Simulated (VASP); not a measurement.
A run of VASP 6.6.1 is set up as follows.

INCAR

```
SYSTEM = Ca2CuOsC6N6
PREC = Accurate
ENCUT = 520
EDIFF = 1E-6
ISMEAR = 0
SIGMA = 0.1
LREAL = Auto
LASPH = .TRUE.
NELM = 150
ALGO = Normal
ISIF = 2
LWAVE = .FALSE.
LCHARG = .TRUE.
ISPIN = 2
MAGMOM = 0 0 1 -1 0 0 0 0 0 0 0 0 0 0 0 0
LORBIT = 11
LMAXMIX = 4
GGA = PE
LELF = .TRUE.
LVHAR = .TRUE.
NBANDS = 64
```

Contents of KPOINTS:

```
Automatic mesh
0
G
  4 4 4
  0 0 0
```

Contents of POSCAR:

```
Ca2CuOsC6N6
1.0
    0.0000000000      5.0720000000      5.0720000000
    5.0720000000      0.0000000000      5.0720000000
    5.0720000000      5.0720000000      0.0000000000
Ca Cu Os C N
2 1 1 6 6
Direct
    0.2500000000      0.2500000000      0.2500000000
    0.7500000000      0.7500000000      0.7500000000
    0.0000000000      0.0000000000      0.0000000000
    0.5000000000      0.5000000000      0.5000000000
    0.8110212900      0.1889787100      0.1889787100
    0.1889787100      0.8110212900      0.1889787100
    0.1889787100      0.1889787100      0.8110212900
    0.1889787100      0.8110212900      0.8110212900
    0.8110212900      0.1889787100      0.8110212900
    0.8110212900      0.8110212900      0.1889787100
    0.6956821800      0.3043178200      0.3043178200
    0.3043178200      0.6956821800      0.3043178200
    0.3043178200      0.3043178200      0.6956821800
    0.3043178200      0.6956821800      0.6956821800
    0.6956821800      0.3043178200      0.6956821800
    0.6956821800      0.6956821800      0.3043178200
```

Potentials or basis: VASP PAW PBE potentials, release 64 (Ca_sv, Cu, Os, C, N).

The run is started by

```console
$ cat potpaw_PBE.64/Ca_sv/POTCAR potpaw_PBE.64/Cu/POTCAR potpaw_PBE.64/Os/POTCAR potpaw_PBE.64/C/POTCAR potpaw_PBE.64/N/POTCAR > POTCAR
$ mpirun -np 1 vasp_std > vasp.out
```

(1) Predict the pressure.

(2) Predict the net moment.

Results:

(1) 10.2 GPa.

(2) 0.00 μB per cell.

Caveat: the cell stands under pressure.

The PBE single point behind this (16 atoms in its input) took 19 min of wall time on one MPI rank of virtual AMD Turin. The host was shared with other jobs, which can slow a run.
